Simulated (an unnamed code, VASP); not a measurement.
## Y2GeRh3 in VASP and in the unnamed code

```
Y Ge Rh
1.0
     2.73552    1.57935    3.89092
    -2.73552    1.57935    3.89092
     0.00000   -3.15871    3.89092
Y Ge Rh
2 1 3
Direct
  0.62821 0.62821 0.62821
  0.37179 0.37179 0.37179
  0.00000 0.00000 0.00000
  0.00000 0.00000 0.50000
  0.00000 0.50000 0.00000
  0.50000 0.00000 0.00000
```

Alike in both runs: task single point; functional LDA; k mesh 7 × 7 × 7; occupations fermi-dirac, width 0.05 eV; no spin polarisation.

```csv
,VASP,unnamed code
version,VASP 6.6.1,unnamed code
potentials or method,"VASP PAW LDA potentials, release 64 (Y_sv, Ge_d, Rh_pv), cutoff 500 eV","all-electron LAPW, scalar-relativistic"
```

```tsv
	VASP	unnamed code	unnamed code less VASP
pressure (GPa)	0.4	0.0	-0.38
traceless stress, the component that is largest in VASP (GPa)	0.06	0.01	-0.048
```

LDA's correlation is that of Perdew and Zunger in VASP and of Perdew and Wang (1992) in the unnamed code. The unnamed code ran all-electron here, and VASP with PAW potentials.

How long it took:

- unnamed code: 135 s of wall time on 2 threads of an Arm Neoverse V1, started by `dft run input.yaml --threads 2 --pin off --max-ram 5120MiB --backend cpu --events-out ev --progress --plain --runs-dir out`.

Each time is that of a single run on a shared host, so it is rough. A run may also have computed things that aren't shown. The unnamed code was a development build. These times show the scale of the cost.
